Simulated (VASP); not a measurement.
# Pd (Fm-3m) in VASP: single point with r2SCAN

Aim: the single point of Pd with r2SCAN.

All numbers are computed with VASP 6.6.1; they aren't measurements. Logs are shortened: lines on timing, memory, paths and dates and some standing lists are left out, and cuts for length are marked.

## 1. The cell of the first run

Symmetry: Fm-3m, No. 225, cubic system. The conventional cell has a = 3.909 Å, b = 3.909 Å, c = 3.909 Å, α = 90.00°, β = 90.00°, γ = 90.00°. Pd (site symmetry m-3m) has 12 Pd at 2.76 Å within 3.6 Å.

## 2. Single point, r2SCAN

Input file POSCAR:

```
Pd
1.0
    3.9086688868      0.0000000000      0.0000000000
    0.0000000000      3.9086688868      0.0000000000
    0.0000000000      0.0000000000      3.9086688868
Pd
4
Direct
    0.0000000000      0.0000000000      0.0000000000
    0.0000000000      0.5000000000      0.5000000000
    0.5000000000      0.0000000000      0.5000000000
    0.5000000000      0.5000000000      0.0000000000
```

Input file INCAR.step1:

```
SYSTEM = Pd
ALGO = Normal ; EDIFF = 1E-5
ENCUT = 550 ; GGA = PE
GGA_COMPAT = .False. ; ISMEAR = -1
LASPH = .True. ; LCHARG = .False.
LREAL = .False. ; LWAVE = .True.
NBANDS = 28 ; NELM = 120
PREC = Accurate ; SIGMA = 0.1
```

Input file INCAR.step2:

```
SYSTEM = Pd
ALGO = Normal ; EDIFF = 1E-6
ENCUT = 550 ; GGA_COMPAT = .False.
ISIF = 2 ; ISMEAR = -1
ISTART = 1 ; LASPH = .True.
LCHARG = .False. ; LMIXTAU = .True.
LREAL = .False. ; LWAVE = .False.
METAGGA = R2SCAN ; NBANDS = 28
NELM = 120 ; PREC = Accurate
SIGMA = 0.1
```

Input file KPOINTS:

```
k-points
0
Gamma
  5 5 5
  0 0 0
```

Potentials or basis: VASP PAW PBE potentials, release 64 (Pd).

The run is started by

```
$ cat potpaw_PBE.64/Pd/POTCAR > POTCAR
$ cp INCAR.step1 INCAR
$ mpirun -np 1 vasp_std > vasp.out
$ cp INCAR.step2 INCAR
$ mpirun -np 1 vasp_std > vasp.out
```

OUTCAR:

```text
SYSTEM = Pd
   EDIFF = 1E-6
   ENCUT = 550
   ISIF = 2
   ISMEAR = -1
   ISTART = 1
   LASPH = .True.
   LREAL = .False.
   METAGGA = R2SCAN
   NELM = 120
   PREC = Accurate

 ion  position               nearest neighbor table
   1  0.000  0.000  0.000-   2 2.76   3 2.76   4 2.76   2 2.76   3 2.76   2 2.76   4 2.76   2 2.76
                             3 2.76   4 2.76   3 2.76   4 2.76
   2  0.000  0.500  0.500-   1 2.76   3 2.76   4 2.76   1 2.76   4 2.76   1 2.76   3 2.76   1 2.76
                             3 2.76   4 2.76   4 2.76   3 2.76
   3  0.500  0.000  0.500-   1 2.76   2 2.76   4 2.76   1 2.76   4 2.76   2 2.76   4 2.76   4 2.76
                             1 2.76   2 2.76   1 2.76   2 2.76
   4  0.500  0.500  0.000-   1 2.76   2 2.76   3 2.76   2 2.76   3 2.76   1 2.76   3 2.76   3 2.76
                             1 2.76   2 2.76   2 2.76   1 2.76

  LATTYP: Found a simple cubic cell.
 ALAT       =     3.9086688868

  Lattice vectors:

 A1 = (   3.9086688868,   0.0000000000,   0.0000000000)
 A2 = (   0.0000000000,   3.9086688868,   0.0000000000)
 A3 = (   0.0000000000,   0.0000000000,   3.9086688868)

Analysis of symmetry for initial positions (statically):
=====================================================================
 Subroutine PRICEL returns following result:

  LATTYP: Found a face centered cubic cell.
 ALAT       =     3.9086688868

  Lattice vectors:

 A1 = (   1.9543344434,  -1.9543344434,   0.0000000000)
 A2 = (   1.9543344434,   0.0000000000,   1.9543344434)
 A3 = (   0.0000000000,  -1.9543344434,   1.9543344434)

   4 primitive cells build up your supercell.

 Routine SETGRP: Setting up the symmetry group for a
 simple cubic supercell.

 Subroutine GETGRP returns: Found 48 space group operations
 (whereof 48 operations were pure point group operations)
 out of a pool of 48 trial point group operations.

The static configuration has the point symmetry O_h .

Analysis of symmetry for dynamics (positions and initial velocities):
=====================================================================
 Subroutine PRICEL returns following result:

  LATTYP: Found a face centered cubic cell.
 ALAT       =     3.9086688868

  Lattice vectors:

 A1 = (   1.9543344434,  -1.9543344434,   0.0000000000)
 A2 = (   1.9543344434,   0.0000000000,   1.9543344434)
 A3 = (   0.0000000000,  -1.9543344434,   1.9543344434)

   4 primitive cells build up your supercell.

 Routine SETGRP: Setting up the symmetry group for a
 simple cubic supercell.

 Subroutine GETGRP returns: Found 48 space group operations
 (whereof 48 operations were pure point group operations)
 out of a pool of 48 trial point group operations.

The dynamic configuration has the point symmetry O_h .

 Subroutine INISYM returns: Found 48 space group operations
 (whereof 48 operations are pure point group operations),
 and found     4 'primitive' translations

----------------------------------------------------------------------------------------

                                     Primitive cell

  volume of cell :      14.9289

  direct lattice vectors                    reciprocal lattice vectors
     1.954334443 -1.954334443  0.000000000     0.255841574 -0.255841574 -0.255841574
     1.954334443  0.000000000  1.954334443     0.255841574  0.255841574  0.255841574
     0.000000000 -1.954334443  1.954334443    -0.255841574 -0.255841574  0.255841574

  length of vectors
     2.763846275  2.763846275  2.763846275     0.443130605  0.443130605  0.443130605

  position of ions in fractional coordinates (direct lattice)
     0.000000000  0.000000000  0.000000000

  ion indices of the primitive-cell ions
   primitive index   ion index
                 1           1

----------------------------------------------------------------------------------------

 KPOINTS: k-points

Automatic generation of k-mesh.
 Grid dimensions read from file:
 generate k-points for:    5    5    5

 Generating k-lattice:

  Cartesian coordinates                     Fractional coordinates (reciprocal lattice)
     0.051168315  0.000000000  0.000000000     0.200000000  0.000000000  0.000000000
     0.000000000  0.051168315  0.000000000     0.000000000  0.200000000  0.000000000
     0.000000000  0.000000000  0.051168315     0.000000000  0.000000000  0.200000000

  Length of vectors
     0.051168315  0.051168315  0.051168315

  Shift w.r.t. Gamma in fractional coordinates (k-lattice)
     0.000000000  0.000000000  0.000000000

 Subroutine IBZKPT returns following result:
 ===========================================

 Found     10 irreducible k-points:

 Following reciprocal coordinates:
            Coordinates               Weight
  0.000000  0.000000  0.000000      1.000000
  0.200000  0.000000  0.000000      6.000000
  0.400000  0.000000  0.000000      6.000000
  0.200000  0.200000  0.000000     12.000000
  0.400000  0.200000  0.000000     24.000000
  0.400000  0.400000  0.000000     12.000000
  0.200000  0.200000  0.200000      8.000000
  0.400000  0.200000  0.200000     24.000000
  0.400000  0.400000  0.200000     24.000000
  0.400000  0.400000  0.400000      8.000000
   k-points           NKPTS =     10   k-points in BZ     NKDIM =     10   number of bands    NBANDS=     28
   number of dos      NEDOS =    301   number of ions     NIONS =      4
   total plane-waves  NPLWV =  27000
   dimension x,y,z NGX =    30 NGY =   30 NGZ =   30
   dimension x,y,z NGXF=    60 NGYF=   60 NGZF=   60
   ions per type =               4
   NGX,Y,Z   is equivalent  to a cutoff of  12.76, 12.76, 12.76 a.u.
   NGXF,Y,Z  is equivalent  to a cutoff of  25.52, 25.52, 25.52 a.u.
 SYSTEM =  Pd
   PREC   = accura    normal or accurate (medium, high low for compatibility)
   ISTART =      1    job   : 0-new  1-cont  2-samecut
   ICHARG =      0    charge: 1-file 2-atom 10-const
   ISPIN  =      1    spin polarized calculation?
   LNONCOLLINEAR =      F non collinear calculations
   LSORBIT =      F    spin-orbit coupling
   LASPH  =      T    aspherical Exc in radial PAW
   ENCUT  =  550.0 eV  40.42 Ry    6.36 a.u.   7.47  7.47  7.47*2*pi/ulx,y,z
   NELM   =    120;   NELMIN=  2; NELMDL=  0     # of ELM steps
   EDIFF  = 0.1E-05   stopping-criterion for ELM
   LREAL  =      F    real-space projection
   EDIFFG = 0.1E-04   stopping-criterion for IOM
   NSW    =      0    number of steps for IOM
   IBRION =     -1    ionic relax: 0-MD 1-quasi-New 2-CG
   NFREE  =      0    steps in history (QN), initial steepest desc. (CG)
   ISIF   =      2    stress and relaxation
   ISYM   =      2    0-nonsym 1-usesym 2-fastsym
   POTIM  = 0.5000    time-step for ionic-motion
   TEBEG  =    0.0;   TEEND  =   0.0 temperature during run
   PSTRESS=    0.0 pullay stress
   NELECT =      40.0000    total number of electrons
   NUPDOWN=      -1.0000    fix difference up-down
   EMIN   =  10.00;   EMAX   =-10.00  energy-range for DOS
   EFERMI =   0.00;   METHOD = LEGACY
   ISMEAR =    -1;   SIGMA  =   0.10  broadening in eV -4-tet -1-fermi 0-gaus
   EFERMI_NEDOS =   21; number of points for ismear=-14 and -15
   IALGO  =     38    algorithm
   IMIX   =      4    mixing-type and parameters
     AMIX     =   0.40;   BMIX     =  1.00
     AMIX_MAG =   1.60;   BMIX_MAG =  1.00
  volume/ion in A,a.u.               =      14.93       100.74
  Fermi-wavevector in a.u.,A,eV,Ry     =   1.432405  2.706854 27.916232  2.051785
  Thomas-Fermi vector in A             =   2.552036
   LORBIT       =      0    0 simple, 1 ext, 2 COOP (PROOUT), +10 PAW based schemes
   METAGGA = R2SCAN    functional components
   LHFCALC =     F    Hartree Fock is set to
   AEXX    =    0.0000 exact exchange contribution
   IVDW    =     0    specifies the selected vdW correction
   LEPSILON=     F    determine dielectric tensor
   LRPA    =     F    only Hartree local field effects (RPA)
 non-spin polarized calculation
  energy-cutoff  :      550.00
  volume of cell :       59.72
 maximum number of plane-waves:      1767
 NGX is ok and might be reduce to    30

 number of electron      40.0000037 magnetization

 Free energy of the ion-electron system (eV)
  ---------------------------------------------------
  ext. energy  EPLUGINS =         0.00000000
  ---------------------------------------------------
  free energy    TOTEN  =       -91.94144130 eV

  energy without entropy =      -91.70829284  energy(sigma->0) =      -91.82486707

 E-fermi :   9.4234     XC(G=0): -14.0466

 val. band max:        9.4083333267   @ k =   0.2000   0.2000   0.0000
 cond. band min:       9.4939201859   @ k =   0.2000   0.2000   0.2000
 fundamental gap:      0.0855868592
 Fermi energy:         9.4233666219

 k-point     1 :       0.0000    0.0000    0.0000
  band No.  band energies     occupation
      1       2.3106      2.00000
      2       3.9672      2.00000
      3       3.9672      2.00000
      4       3.9672      2.00000
      5       4.2387      2.00000
      6       4.2387      2.00000
[... 20 lines left out ...]
     27      20.5855      0.00000
     28      23.2684      0.00000

 k-point     2 :       0.2000    0.0000    0.0000
  band No.  band energies     occupation
      1       2.7991      2.00000
      2       4.1947      2.00000
      3       4.2702      2.00000
      4       4.2702      2.00000
      5       4.4265      2.00000
      6       4.5273      2.00000
[... 20 lines left out ...]
     27      22.3319      0.00000
     28      22.3319      0.00000

 k-point     3 :       0.4000    0.0000    0.0000
  band No.  band energies     occupation
      1       4.0120      2.00000
      2       4.5978      2.00000
      3       4.9048      2.00000
      4       4.9048      2.00000
      5       4.9446      2.00000
      6       5.3796      2.00000
[... 182 lines left out ...]
      3       4.8004      2.00000
      4       4.8913      2.00000
      5       5.9386      2.00000
      6       6.0950      2.00000
[... 20 lines left out ...]
     27      19.3768      0.00000
     28      21.5380      0.00000

 k-point    10 :       0.4000    0.4000    0.4000
  band No.  band energies     occupation
      1       4.1469      2.00000
      2       4.3181      2.00000
      3       4.3181      2.00000
      4       4.3181      2.00000
      5       6.2905      2.00000
      6       6.2905      2.00000
[... 20 lines left out ...]
     27      17.2967      0.00000
     28      18.9706      0.00000

------------------------ aborting loop because EDIFF is reached ----------------------------------------

  FORCE on cell =-STRESS in cart. coord.  units (eV):
  Direction    XX          YY          ZZ          XY          YZ          ZX
  --------------------------------------------------------------------------------------
  -------------------------------------------------------------------------------------
  Total        0.2243603      0.2243603      0.2243603      0.0000000      0.0000000     -0.0000000
  in kB        6.0196320      6.0196320      6.0196320      0.0000000      0.0000000     -0.0000000
  external PRESSURE =       6.0196320 kB  Pullay stress =       0.0000000 kB

 VOLUME and BASIS-vectors are now :
 -----------------------------------------------------------------------------
  energy-cutoff  :      550.00
  volume of cell :       59.72
      direct lattice vectors                 reciprocal lattice vectors
     3.908668887  0.000000000  0.000000000     0.255841574  0.000000000  0.000000000
     0.000000000  3.908668887  0.000000000     0.000000000  0.255841574  0.000000000
     0.000000000  0.000000000  3.908668887     0.000000000  0.000000000  0.255841574

 POSITION                                       TOTAL-FORCE (eV/Angst)
 -----------------------------------------------------------------------------------
      0.00000      0.00000      0.00000        -0.000000      0.000000     -0.000000
      0.00000      1.95433      1.95433         0.000000     -0.000000      0.000000
      1.95433      0.00000      1.95433        -0.000000     -0.000000     -0.000000
      1.95433      1.95433      0.00000         0.000000     -0.000000      0.000000
 -----------------------------------------------------------------------------------
    total drift:                                0.000000      0.000000     -0.000000

  FREE ENERGIE OF THE ION-ELECTRON SYSTEM (eV)
  ---------------------------------------------------
  free  energy   TOTEN  =       -91.9414413035 eV

  energy  without entropy=      -91.7082928449  energy(sigma->0) =      -91.82486707
```

Wall time 2 min (1 thread of Intel Xeon (Emerald Rapids), shared host); peak memory 0.17 GiB.

What came out:

```yaml
Free_energy: -91.9414 eV
Pressure: 0.6 GPa
Band_gap_on_the_k_mesh: zero (bands 20 and 21 overlap by 0.43 eV)
```

Caveat: the PAW data sets were made with another functional, which shifts forces and pressure a little.

The gap in the log of VASP goes by the Fermi energy; the results here count the filled bands.